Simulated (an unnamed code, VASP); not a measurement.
**Two plane-wave programs on Mg5Te**

INCAR

```
SYSTEM = Mg5Te
  PREC = Accurate
  ENCUT = 600
  EDIFF = 1E-6
  ISMEAR = 0
  SIGMA = 0.1
  LREAL = .False.
  LASPH = .True.
  NELM = 60
  ALGO = Normal
  ISIF = 3
  LWAVE = .False.
  LCHARG = .False.
  GGA = PE
  IBRION = 2
  NSW = 90
  EDIFFG = -0.04
```

File KPOINTS:

```
Automatic mesh
0
Gamma
  6 6 4
  0 0 0
```

File POSCAR:

```
Mg5Te
1.0
    5.2432771200      0.0000000000      0.0000000000
   -2.6216385600      4.5408111800      0.0000000000
    0.0000000000      0.0000000000      5.7064535300
Mg Te
5 1
Direct
    0.3333333300      0.6666666700      0.0000000000
    0.6666666700      0.3333333300      0.0000000000
    0.3333333300      0.6666666700      0.5000000000
    0.6666666700      0.3333333300      0.5000000000
    0.0000000000      0.0000000000      0.5000000000
    0.0000000000      0.0000000000      0.0000000000
```

Input for the unnamed code:

```yaml
crystal:
  lattice:
    - [5.24327712, 0.0, 0.0]
    - [-2.62163856, 4.54081118, 0.0]
    - [0.0, 0.0, 5.70645353]
  atoms:
    - { symbol: Mg, position: [0.33333333, 0.66666667, 0.0] }
    - { symbol: Mg, position: [0.66666667, 0.33333333, 0.0] }
    - { symbol: Mg, position: [0.33333333, 0.66666667, 0.5] }
    - { symbol: Mg, position: [0.66666667, 0.33333333, 0.5] }
    - { symbol: Mg, position: [0.0, 0.0, 0.5] }
    - { symbol: Te, position: [0.0, 0.0, 0.0] }
basis:
  ecutwfc: 420
kpoints:
  mp_grid: { grid: [6, 6, 4] }
hamiltonian:
  xc: pbe
scf:
  occupations: { method: gaussian, width: 0.1 }
  lower_state_search: "off"
output:
  forces: true
  stress: true
  eigenvalues: true
relax:
  adjacent_minimum: "off"
  f_tol: 0.04
  max_steps: 70
  cell: { stress_tol: 0.4 }
```

Alike in both runs: task relaxation of cell and atoms; functional PBE; k mesh 6 × 6 × 4; occupations gaussian, width 0.1 eV; no spin polarisation.

```csv
,VASP,unnamed code
version,VASP 6.6.1,unnamed code
potentials or method,"VASP PAW PBE potentials, release 64 (Mg, Te), cutoff 600 eV","scalar-relativistic, plane waves, PAW"
valence electrons in the cell,16,66
```

|  | VASP | unnamed code | unnamed code less VASP |
| --- | --- | --- | --- |
| gap on the k mesh at the Fermi level, each at its own relaxed structure (eV) | none | none | - |
| relaxed volume (Å³/atom) | 26.67 | 26.61 | -0.060 |
| relaxed cell length with the largest relative difference (Å) | 6.329 | 6.311 | -0.0175 |

A gap of «none» marks a metal or a gap that the smearing closes. VASP's potentials hold 16 valence electrons a cell and the unnamed code's 66, so a difference there can come from the potentials and not from the codes.

Neither program's run includes spin-orbit coupling. Noted on VASP's run: the volume moved by over 15 %.

Time and hardware:

|  | unnamed code | VASP |
| --- | --- | --- |
| wall time | 32 s | not given |
| run on | 1 thread | 1 core |
| processor | Intel Xeon Platinum 8259CL (Skylake/Cascade Lake) | Intel Xeon 6975P-C (Granite Rapids) |
| launch command | `dft run input.yaml --threads 1 --pin off --max-ram 2560MiB --backend cpu --events-out ev --progress --plain --runs-dir out` | `mpirun -np 1 vasp_std > vasp.out` |

Each time is that of a single run on a host shared with other jobs, which can slow it. The unnamed code's time covers its whole relaxation, of 5 steps. The unnamed code was a development build. These times show the scale of the cost.
